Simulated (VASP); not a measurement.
# PtSe2 (P-3m1) in VASP: notebook

Aim: see how the results for PtSe2 move with the level of theory and the settings. Levels: PBE+D3(BJ), PBE, r2SCAN+rVV10, r2SCAN. Tasks: single point, relaxation of cell and atoms.

All numbers are computed with VASP 6.6.1; they aren't measurements. Logs are shortened: lines on timing, memory, paths and dates and some standing lists are left out, and cuts for length are marked.

## 1. The cell of the first run

Symmetry: P-3m1, No. 164, trigonal system. The conventional cell has a = 3.772 Å, b = 3.772 Å, c = 4.827 Å, α = 90.00°, β = 90.00°, γ = 120.00°. Within 3.3 Å of Pt (site symmetry -3m) lie 6 Se at 2.53 Å. Se (site symmetry 3m) has 3 Pt at 2.53 Å and 6 Se at 3.14 to 3.36 Å within 3.4 Å.

## 2. Single point, PBE+D3(BJ)

INCAR

```
PREC = Accurate
ENCUT = 520
EDIFF = 1E-6
ISMEAR = -1
SIGMA = 0.02
LREAL = False
LASPH = True
NELM = 100
ALGO = Normal
ISIF = 2
LWAVE = False
LCHARG = False
GGA = PE
IVDW = 12
NBANDS = 18
```

KPOINTS

```
Automatic mesh
0
Gamma
  12 12 4
```

POSCAR

```
PtSe2
1.0
    3.7715575115      0.0000000000      0.0000000000
   -1.8857787557      3.2662646168      0.0000000000
    0.0000000000      0.0000000000      4.8273830670
Pt Se
1 2
Direct
    0.0000000000      0.0000000000      0.0000000000
    0.3333333333      0.6666666667      0.2650518669
    0.6666666667      0.3333333333      0.7349481331
```

Potentials or basis: VASP PAW PBE potentials, release 64 (Pt, Se).

Started as:

```
> cat potpaw_PBE.64/Pt/POTCAR potpaw_PBE.64/Se/POTCAR > POTCAR
> mpirun -np 1 vasp_std > vasp.out
```

OUTCAR:

```text
PREC = Accurate
   ENCUT = 520
   EDIFF = 1E-6
   ISMEAR = -1
   LREAL = False
   LASPH = True
   NELM = 100
   ISIF = 2
   GGA = PE
   IVDW = 12
 IVDW          = 12

 ion  position               nearest neighbor table
   1  0.000  0.000  0.000-   2 2.53   3 2.53   2 2.53   3 2.53   3 2.53   2 2.53
   2  0.333  0.667  0.265-   1 2.53   1 2.53   1 2.53
   3  0.667  0.333  0.735-   1 2.53   1 2.53   1 2.53

  LATTYP: Found a hexagonal cell.
 ALAT       =     3.7715575115
 C/A-ratio  =     1.2799441749

  Lattice vectors:

 A1 = (   3.7715575115,   0.0000000000,   0.0000000000)
 A2 = (  -1.8857787557,   3.2662646168,   0.0000000000)
 A3 = (   0.0000000000,   0.0000000000,   4.8273830670)

Analysis of symmetry for initial positions (statically):
=====================================================================
 Subroutine PRICEL returns:
 Original cell was already a primitive cell.

 Routine SETGRP: Setting up the symmetry group for a
 hexagonal supercell.

 Subroutine GETGRP returns: Found 12 space group operations
 (whereof 12 operations were pure point group operations)
 out of a pool of 24 trial point group operations.

The static configuration has the point symmetry D_3d.

Analysis of symmetry for dynamics (positions and initial velocities):
=====================================================================
 Subroutine PRICEL returns:
 Original cell was already a primitive cell.

 Routine SETGRP: Setting up the symmetry group for a
 hexagonal supercell.

 Subroutine GETGRP returns: Found 12 space group operations
 (whereof 12 operations were pure point group operations)
 out of a pool of 24 trial point group operations.

The dynamic configuration has the point symmetry D_3d.

 Subroutine INISYM returns: Found 12 space group operations
 (whereof 12 operations are pure point group operations),
 and found     1 'primitive' translations

----------------------------------------------------------------------------------------

                                     Primitive cell

  volume of cell :      59.4681

  direct lattice vectors                    reciprocal lattice vectors
     3.771557512  0.000000000  0.000000000     0.265142450  0.153080065  0.000000000
    -1.885778756  3.266264617  0.000000000     0.000000000  0.306160130  0.000000000
     0.000000000  0.000000000  4.827383067     0.000000000  0.000000000  0.207151574

  length of vectors
     3.771557512  3.771557511  4.827383067     0.306160130  0.306160130  0.207151574

  position of ions in fractional coordinates (direct lattice)
     0.000000000  0.000000000  0.000000000
     0.333333333  0.666666667  0.265051867
     0.666666667  0.333333333  0.734948133

  ion indices of the primitive-cell ions
   primitive index   ion index
                 1           1
                 2           2
                 3           3

----------------------------------------------------------------------------------------

 KPOINTS: Automatic mesh

Automatic generation of k-mesh.
 Grid dimensions read from file:
 generate k-points for:   12   12    4

 Generating k-lattice:

  Cartesian coordinates                     Fractional coordinates (reciprocal lattice)
     0.022095204  0.012756672  0.000000000     0.083333333  0.000000000  0.000000000
     0.000000000  0.025513344  0.000000000     0.000000000  0.083333333  0.000000000
     0.000000000  0.000000000  0.051787893     0.000000000  0.000000000  0.250000000

  Length of vectors
     0.025513344  0.025513344  0.051787893

  Shift w.r.t. Gamma in fractional coordinates (k-lattice)
     0.000000000  0.000000000  0.000000000

 Subroutine IBZKPT returns following result:
 ===========================================

 Found     69 irreducible k-points:

 Following reciprocal coordinates:
            Coordinates               Weight
  0.000000  0.000000  0.000000      1.000000
  0.083333 -0.000000  0.000000      6.000000
  0.166667  0.000000  0.000000      6.000000
  0.250000  0.000000  0.000000      6.000000
  0.333333  0.000000  0.000000      6.000000
  0.416667  0.000000  0.000000      6.000000
[... 16 lines left out ...]
  0.166667  0.000000  0.250000      6.000000
  0.000000  0.166667  0.250000      6.000000
 [... further k-points ...]
   k-points           NKPTS =     69   k-points in BZ     NKDIM =     69   number of bands    NBANDS=     18
   number of dos      NEDOS =    301   number of ions     NIONS =      3
   total plane-waves  NPLWV =  28224
   dimension x,y,z NGX =    28 NGY =   28 NGZ =   36
   dimension x,y,z NGXF=    56 NGYF=   56 NGZF=   72
   ions per type =               1   2
   NGX,Y,Z   is equivalent  to a cutoff of  12.34, 12.34, 12.40 a.u.
   NGXF,Y,Z  is equivalent  to a cutoff of  24.68, 24.68, 24.80 a.u.
 SYSTEM =  unknown system
   PREC   = accura    normal or accurate (medium, high low for compatibility)
   ISTART =      0    job   : 0-new  1-cont  2-samecut
   ICHARG =      2    charge: 1-file 2-atom 10-const
   ISPIN  =      1    spin polarized calculation?
   LNONCOLLINEAR =      F non collinear calculations
   LSORBIT =      F    spin-orbit coupling
   LASPH  =      T    aspherical Exc in radial PAW
   ENCUT  =  520.0 eV  38.22 Ry    6.18 a.u.   7.01  7.01  8.98*2*pi/ulx,y,z
   NELM   =    100;   NELMIN=  2; NELMDL= -5     # of ELM steps
   EDIFF  = 0.1E-05   stopping-criterion for ELM
   LREAL  =      F    real-space projection
   EDIFFG = 0.1E-04   stopping-criterion for IOM
   NSW    =      0    number of steps for IOM
   IBRION =     -1    ionic relax: 0-MD 1-quasi-New 2-CG
   NFREE  =      0    steps in history (QN), initial steepest desc. (CG)
   ISIF   =      2    stress and relaxation
   ISYM   =      2    0-nonsym 1-usesym 2-fastsym
   POTIM  = 0.5000    time-step for ionic-motion
   TEBEG  =    0.0;   TEEND  =   0.0 temperature during run
   PSTRESS=    0.0 pullay stress
   NELECT =      22.0000    total number of electrons
   NUPDOWN=      -1.0000    fix difference up-down
   EMIN   =  10.00;   EMAX   =-10.00  energy-range for DOS
   EFERMI =   0.00;   METHOD = LEGACY
   ISMEAR =    -1;   SIGMA  =   0.02  broadening in eV -4-tet -1-fermi 0-gaus
   EFERMI_NEDOS =   21; number of points for ismear=-14 and -15
   IALGO  =     38    algorithm
   IMIX   =      4    mixing-type and parameters
     AMIX     =   0.40;   BMIX     =  1.00
     AMIX_MAG =   1.60;   BMIX_MAG =  1.00
  volume/ion in A,a.u.               =      19.82       133.77
  Fermi-wavevector in a.u.,A,eV,Ry     =   1.175225  2.220854 18.791745  1.381154
  Thomas-Fermi vector in A             =   2.311609
   LORBIT       =      0    0 simple, 1 ext, 2 COOP (PROOUT), +10 PAW based schemes
   GGA     = PE    functional components
   LHFCALC =     F    Hartree Fock is set to
   AEXX    =    0.0000 exact exchange contribution
   IVDW    =    12    specifies the selected vdW correction
   LEPSILON=     F    determine dielectric tensor
   LRPA    =     F    only Hartree local field effects (RPA)
 non-spin polarized calculation
  energy-cutoff  :      520.00
  volume of cell :       59.47
 maximum number of plane-waves:      1620
   NGX = 13   NGY = 13   NGZ = 17

 number of electron      21.9999997 magnetization

 Free energy of the ion-electron system (eV)
  ---------------------------------------------------
  ext. energy  EPLUGINS =         0.00000000
  ---------------------------------------------------
  free energy    TOTEN  =       -14.19583640 eV

  energy without entropy =      -14.19466095  energy(sigma->0) =      -14.19524867

 E-fermi :   6.7152     XC(G=0): -10.8166

 val. band max:        6.6716881036   @ k =   0.3333   0.3333   0.0000
 cond. band min:       6.7404587407   @ k =   0.3333   0.2500   0.0000
 fundamental gap:      0.0687706371
 Fermi energy:         6.7152244058

 k-point     1 :       0.0000    0.0000    0.0000
  band No.  band energies     occupation
      1      -8.9605      2.00000
      2      -5.8730      2.00000
      3      -0.4091      2.00000
      4       0.4698      2.00000
      5       0.4698      2.00000
      6       2.9063      2.00000
[... 10 lines left out ...]
     17      13.9726      0.00000
     18      18.4595      0.00000

 k-point     2 :       0.0833   -0.0000    0.0000
  band No.  band energies     occupation
      1      -8.8857      2.00000
      2      -5.9172      2.00000
      3      -0.3151      2.00000
      4       0.5188      2.00000
      5       0.5437      2.00000
      6       2.8063      2.00000
[... 10 lines left out ...]
     17      14.1990      0.00000
     18      17.2552      0.00000

 k-point     3 :       0.1667    0.0000    0.0000
  band No.  band energies     occupation
      1      -8.6682      2.00000
      2      -6.0397      2.00000
      3      -0.0454      2.00000
      4       0.6566      2.00000
      5       0.7536      2.00000
      6       2.4065      2.00000
[... 10 lines left out ...]
     17      14.7462      0.00000
     18      15.8888      0.00000

 k-point     4 :       0.2500    0.0000    0.0000
  band No.  band energies     occupation
      1      -8.3302      2.00000
      2      -6.2185      2.00000
      3       0.3473      2.00000
      4       0.8510      2.00000
      5       1.0205      2.00000
      6       1.6888      2.00000
[... 375 lines left out ...]
      4       0.5294      2.00000
      5       0.8930      2.00000
      6       2.7098      2.00000
[... 10 lines left out ...]
     17      14.4632      0.00000
     18      15.6108      0.00000

 k-point    23 :       0.1667    0.0000    0.2500
  band No.  band energies     occupation
      1      -8.3805      2.00000
      2      -6.5867      2.00000
      3       0.1176      2.00000
      4       0.7597      2.00000
      5       1.2117      2.00000
      6       2.4668      2.00000
[... 10 lines left out ...]
     17      13.8053      0.00000
     18      14.8652      0.00000

 k-point    24 :       0.0000    0.1667    0.2500
  band No.  band energies     occupation
      1      -8.3981      2.00000
      2      -6.5421      2.00000
      3       0.0367      2.00000
      4       0.6151      2.00000
      5       1.2649      2.00000
      6       2.1496      2.00000
[... 10 lines left out ...]
     17      14.9208      0.00000
     18      15.5581      0.00000

 [... further k-points ...]

------------------------ aborting loop because EDIFF is reached ----------------------------------------

 Edisp (eV)   -1.46845

 E8    (eV) :    -0.6309

  FORCE on cell =-STRESS in cart. coord.  units (eV):
  Direction    XX          YY          ZZ          XY          YZ          ZX
  --------------------------------------------------------------------------------------
  -------------------------------------------------------------------------------------
  Total      -0.00357    -0.00357    -0.01861    -0.00000     0.00000     0.00000
  in kB      -0.09606    -0.09606    -0.50147    -0.00000     0.00000     0.00000
  external pressure =       -0.23 kB  Pullay stress =        0.00 kB

 VOLUME and BASIS-vectors are now :
 -----------------------------------------------------------------------------
  energy-cutoff  :      520.00
  volume of cell :       59.47
      direct lattice vectors                 reciprocal lattice vectors
     3.771557512  0.000000000  0.000000000     0.265142450  0.153080065  0.000000000
    -1.885778756  3.266264617  0.000000000     0.000000000  0.306160130  0.000000000
     0.000000000  0.000000000  4.827383067     0.000000000  0.000000000  0.207151574

 POSITION                                       TOTAL-FORCE (eV/Angst)
 -----------------------------------------------------------------------------------
      0.00000      0.00000      0.00000         0.000000      0.000000      0.000000
     -0.00000      2.17751      1.27951        -0.000000      0.000000      0.007847
      1.88578      1.08875      3.54788         0.000000     -0.000000     -0.007847
 -----------------------------------------------------------------------------------
    total drift:                               -0.000000      0.000000      0.000000

  FREE ENERGIE OF THE ION-ELECTRON SYSTEM (eV)
  ---------------------------------------------------
  free  energy   TOTEN  =       -15.6642834238 eV

  energy  without entropy=      -15.6631079710  energy(sigma->0) =      -15.66369570
```

It took 39 s on 1 thread of Intel Xeon Platinum 8124M at 3.00GHz (Skylake/Cascade Lake), shared host; peak memory 0.23 GiB.

What came out:

| Item | Value |
| --- | --- |
| Free energy | -15.6643 eV |
| Pressure | 0.0 GPa |
| Largest force | 0.008 eV/Å |
| Band gap on the k mesh | zero (bands 11 and 12 overlap by 0.82 eV) |
| Dispersion energy per atom | -0.489 eV |

Forces on the atoms (eV/Å):
```
Pt   0.000  0.000  0.000
Se   0.000  0.000  0.008
Se   0.000  0.000 -0.008
```

Caveat: spin-orbit coupling is left out, which moves the levels of the heavy elements.

[end of part 1 of 2]

The gap in the log of VASP goes by the Fermi energy; the results here count the filled bands.